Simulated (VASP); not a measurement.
CmI3: single point with PBE

The system is CmI3.

```xyz
4
Lattice="0.0000 4.0648 4.0648 4.0648 0.0000 4.0648 4.0648 4.0648 0.0000" Properties=species:S:1:pos:R:3 pbc="T T T"
Cm    0.0000    0.0000    0.0000
I     4.0648    4.0648    4.0648
I     2.0324    2.0324    2.0324
I     6.0972    6.0972    6.0972
```

* Program: VASP 6.6.1
* Task: single point
* Functional: PBE
* Potentials or basis: VASP PAW PBE potentials, release 64 (Cm, I)
* Cutoff: 520 eV
* k mesh: 8 × 8 × 8
* Occupations: gaussian, width 0.05 eV
* Spin: collinear spin
* Starting moments: [7.46, 0.0, 0.0, 0.0] μB
* Dipole correction: no
* Further INCAR settings: ALGO = Normal; EDIFF = 1e-07; NBANDS = 32

```
Pressure                                              : -0.2 GPa
Band gap on the k mesh                                : 0.55 eV (least direct gap 0.56 eV)
Net moment                                            : -7.00 μB per cell
Site moments                                          : Cm -6.66; I -0.02, +0.01 (each value once) μB
Valence electrons inside the program's atomic spheres : Cm 15.85; I 4.32, 4.29 (each value once)
```

Levels at points of the mesh, in eV from the valence-band top:
Spin up:
```tsv
k point	band 14	band 15	band 16	band 17	band 18	band 19
(0.00, 0.00, 0.00)	-0.71	-0.71	-0.71	0.59	0.63	0.63
(0.50, 0.00, 0.00)	-0.71	-0.71	-0.27	0.55	0.56	0.56
(0.50, 0.50, 0.00)	-1.40	-0.24	-0.24	0.56	0.61	0.64
```
Spin down:
```csv
k point,band 19,band 20,band 21,band 22,band 23,band 24,band 25,band 26,band 27,band 28
"(0.00, 0.00, 0.00)",-2.62,-2.62,-0.76,-0.76,-0.76,1.05,1.05,1.13,3.94,3.94
"(0.50, 0.00, 0.00)",-2.54,-2.07,-0.88,-0.88,-0.33,2.27,2.72,2.72,2.89,3.69
"(0.50, 0.50, 0.00)",-1.91,-1.63,-1.06,0.00,0.00,1.04,1.78,2.09,2.75,2.75
```

Run time: 14 min on 1 thread of AMD EPYC 9R45 96-Core Processor (Zen 5), with other jobs on the host, peak memory 0.53 GiB.

Caveat: the magnetic or orbital state may not be the lowest; spin-orbit coupling is left out, which moves the levels of the heavy elements. A k mesh can miss the band edges.
